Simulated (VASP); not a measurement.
Here is a VASP 6.6.1 calculation.

INCAR

```
SYSTEM = TaN
PREC = Accurate
ENCUT = 520
EDIFF = 1E-6
ISMEAR = 0
SIGMA = 0.1
LREAL = .FALSE.
LASPH = .TRUE.
NELM = 80
ALGO = Normal
ISIF = 2
LWAVE = .FALSE.
LCHARG = .TRUE.
GGA = PS
LELF = .TRUE.
LVHAR = .TRUE.
NBANDS = 33
```

File KPOINTS:

```
Automatic mesh
0
G
  12 12 12
  0 0 0
```

POSCAR

```
TaN
1.0
    5.1789208695      0.0000000000      0.0000000000
   -2.5894604347      4.4850770371      0.0000000000
    0.0000000000      0.0000000000      2.8959972775
Ta N
3 3
Direct
    0.3333333333      0.6666666667      0.5000000000
    0.6666666667      0.3333333333      0.5000000000
    0.0000000000      0.0000000000      0.0000000000
    0.3933709401      0.0000000000      0.0000000000
    0.6066290599      0.6066290599      0.0000000000
    0.0000000000      0.3933709401      0.0000000000
```

Potentials or basis: VASP PAW PBE potentials, release 64 (Ta_pv, N).

Run with:

```console
$ cat potpaw_PBE.64/Ta_pv/POTCAR potpaw_PBE.64/N/POTCAR > POTCAR
$ mpirun -np 1 vasp_std > vasp.out
```

(1) What does it give for the pressure?

(2) What does it give for the band gap on the k mesh?

Results:

(1) 0.9 GPa.

(2) zero (bands 24 and 25 overlap by 3.21 eV).

Caveat: the PAW data sets were made with another functional, which shifts forces and pressure a little; spin-orbit coupling is left out, which moves the levels of the heavy elements.

Cost: the PBEsol single point behind this (6 atoms in its input) took 95 s of wall time on one MPI rank of Intel Xeon 6975P-C (Granite Rapids). The host was shared, so the time is rough.
